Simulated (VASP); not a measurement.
# SnO (P4/nmm) in VASP: notebook, part 2 of 2

VASP 6.6.1. Earlier steps stand in the parts before.

### 3 Single point, revPBE

This run uses another cell than the first one, of 18.12 Å³/atom.

File INCAR:

```
PREC = Accurate
ENCUT = 1340
EDIFF = 1E-6
ISMEAR = -1
SIGMA = 0.05
LREAL = F
LASPH = T
NELM = 120
ALGO = Normal
ISIF = 2
LWAVE = F
LCHARG = F
GGA = RE
NBANDS = 28
GGA_COMPAT = F
```

File KPOINTS:

```
Automatic mesh
0
Gamma
  7 7 6
```

File POSCAR:

```
SnO
1.0
    3.8389522158      0.0000000000      0.0000000000
    0.0000000000      3.8389522158      0.0000000000
    0.0000000000      0.0000000000      4.9192779074
Sn O
2 2
Direct
    0.5000000000      0.0000000000      0.7646261400
    0.0000000000      0.5000000000      0.2353738600
    0.0000000000      0.0000000000      0.0000000000
    0.5000000000      0.5000000000      0.0000000000
```

Potentials or basis: VASP PAW PBE potentials, release 64 (Sn_d, O_h).

Launch:

```sh
$ cat potpaw_PBE.64/Sn_d/POTCAR potpaw_PBE.64/O_h/POTCAR > POTCAR
$ mpirun -np 1 vasp_std > vasp.out
```

OUTCAR:

```text
PREC = Accurate
   ENCUT = 1340
   EDIFF = 1E-6
   ISMEAR = -1
   LREAL = F
   LASPH = T
   NELM = 120
   ISIF = 2
   GGA = RE

 ion  position               nearest neighbor table
   1  0.500  0.000  0.765-   3 2.24   4 2.24   4 2.24   3 2.24   2 3.57   2 3.57   2 3.57   2 3.57

   2  0.000  0.500  0.235-   3 2.24   4 2.24   3 2.24   4 2.24   1 3.57   1 3.57   1 3.57   1 3.57

   3  0.000  0.000  0.000-   1 2.24   2 2.24   2 2.24   1 2.24
   4  0.500  0.500  0.000-   1 2.24   2 2.24   1 2.24   2 2.24

  LATTYP: Found a simple tetragonal cell.
 ALAT       =     3.8389522158
 C/A-ratio  =     1.2814116016

  Lattice vectors:

 A1 = (   3.8389522158,   0.0000000000,   0.0000000000)
 A2 = (   0.0000000000,   3.8389522158,   0.0000000000)
 A3 = (   0.0000000000,   0.0000000000,   4.9192779074)

Analysis of symmetry for initial positions (statically):
=====================================================================
 Subroutine PRICEL returns:
 Original cell was already a primitive cell.

 Routine SETGRP: Setting up the symmetry group for a
 simple tetragonal supercell.

 Subroutine GETGRP returns: Found 16 space group operations
 (whereof  8 operations were pure point group operations)
 out of a pool of 16 trial point group operations.

The static configuration has the point symmetry D_2d.
 The point group associated with its full space group is D_4h.

Analysis of symmetry for dynamics (positions and initial velocities):
=====================================================================
 Subroutine PRICEL returns:
 Original cell was already a primitive cell.

 Routine SETGRP: Setting up the symmetry group for a
 simple tetragonal supercell.

 Subroutine GETGRP returns: Found 16 space group operations
 (whereof  8 operations were pure point group operations)
[... 122 lines left out ...]
   ISMEAR =    -1;   SIGMA  =   0.05  broadening in eV -4-tet -1-fermi 0-gaus
   EFERMI_NEDOS =   21; number of points for ismear=-14 and -15
   IALGO  =     38    algorithm
   IMIX   =      4    mixing-type and parameters
     AMIX     =   0.40;   BMIX     =  1.00
     AMIX_MAG =   1.60;   BMIX_MAG =  1.00
  volume/ion in A,a.u.               =      18.12       122.31
  Fermi-wavevector in a.u.,A,eV,Ry     =   1.342721  2.537375 24.529953  1.802901
  Thomas-Fermi vector in A             =   2.470853
   LORBIT       =      0    0 simple, 1 ext, 2 COOP (PROOUT), +10 PAW based schemes
   GGA     = RE    functional components
   LHFCALC =     F    Hartree Fock is set to
   AEXX    =    0.0000 exact exchange contribution
   IVDW    =     0    specifies the selected vdW correction
   LEPSILON=     F    determine dielectric tensor
   LRPA    =     F    only Hartree local field effects (RPA)
 non-spin polarized calculation
  energy-cutoff  :     1340.00
  volume of cell :       72.50
 maximum number of plane-waves:      8133
 NGX is ok and might be reduce to    48

 number of electron      40.0000003 magnetization

 Free energy of the ion-electron system (eV)
  ---------------------------------------------------
  ext. energy  EPLUGINS =         0.00000000
  ---------------------------------------------------
  free energy    TOTEN  =       -21.39800009 eV

  energy without entropy =      -21.39784178  energy(sigma->0) =      -21.39792093

 E-fermi :   7.2741     XC(G=0):  -9.9409

 val. band max:        7.0563360715   @ k =   0.0000   0.0000   0.0000
 cond. band min:       7.5050959159   @ k =   0.4286   0.4286   0.0000
 fundamental gap:      0.4487598443
 Fermi energy:         7.2740980280

 k-point     1 :       0.0000    0.0000    0.0000
  band No.  band energies     occupation
      1     -14.9167      2.00000
      2     -14.5210      2.00000
      3     -14.5187      2.00000
      4     -14.5187      2.00000
      5     -14.4871      2.00000
      6     -14.4721      2.00000
[... 733 lines left out ...]
     27      15.8801      0.00000
     28      16.7356      0.00000

 [... further k-points ...]

------------------------ aborting loop because EDIFF is reached ----------------------------------------

  FORCE on cell =-STRESS in cart. coord.  units (eV):
  Direction    XX          YY          ZZ          XY          YZ          ZX
  --------------------------------------------------------------------------------------
  -------------------------------------------------------------------------------------
  Total        1.7851865      1.7851865      1.4557741      0.0000000     -0.0000000      0.0000000
  in kB       39.4518528     39.4518528     32.1719802      0.0000000     -0.0000000      0.0000000
  external PRESSURE =      37.0252286 kB  Pullay stress =       0.0000000 kB

 VOLUME and BASIS-vectors are now :
 -----------------------------------------------------------------------------
  energy-cutoff  :     1340.00
  volume of cell :       72.50
      direct lattice vectors                 reciprocal lattice vectors
     3.838952216  0.000000000  0.000000000     0.260487743  0.000000000  0.000000000
     0.000000000  3.838952216  0.000000000     0.000000000  0.260487743  0.000000000
     0.000000000  0.000000000  4.919277907     0.000000000  0.000000000  0.203281868

 POSITION                                       TOTAL-FORCE (eV/Angst)
 -----------------------------------------------------------------------------------
      1.91948      0.00000      3.76141         0.000000      0.000000     -0.304308
      0.00000      1.91948      1.15787         0.000000      0.000000      0.304308
      0.00000      0.00000      0.00000         0.000000     -0.000000      0.000000
      1.91948      1.91948      0.00000         0.000000      0.000000      0.000000
 -----------------------------------------------------------------------------------
    total drift:                                0.000000      0.000000     -0.000000

  FREE ENERGIE OF THE ION-ELECTRON SYSTEM (eV)
  ---------------------------------------------------
  free  energy   TOTEN  =       -21.3980000905 eV

  energy  without entropy=      -21.3978417791  energy(sigma->0) =      -21.39792093
```

Run time: 5.3 min. Hardware: 1 thread of Intel Xeon Platinum 8375C at 2.90GHz (Ice Lake), shared host; peak memory 0.52 GiB.

What came out:

```yaml
Free_energy: -21.3980 eV
Pressure: 3.7 GPa
Largest_force: 0.304 eV/Å
Band_gap_on_the_k_mesh: 0.45 eV (least direct gap 2.03 eV)
```

Forces on the atoms (eV/Å):
```
Sn   0.000  0.000 -0.304
Sn   0.000  0.000  0.304
O    0.000  0.000  0.000
O    0.000  0.000  0.000
```

Stress tensor (GPa, compression positive):
```
3.95 0.00 0.00
0.00 3.95 0.00
0.00 0.00 3.22
```

Caveat: the cell stands under pressure; semilocal functionals underestimate gaps, and a narrow one can read as zero; the PAW data sets were made with another functional, which shifts forces and pressure a little; spin-orbit coupling is left out, which moves the levels of the heavy elements.
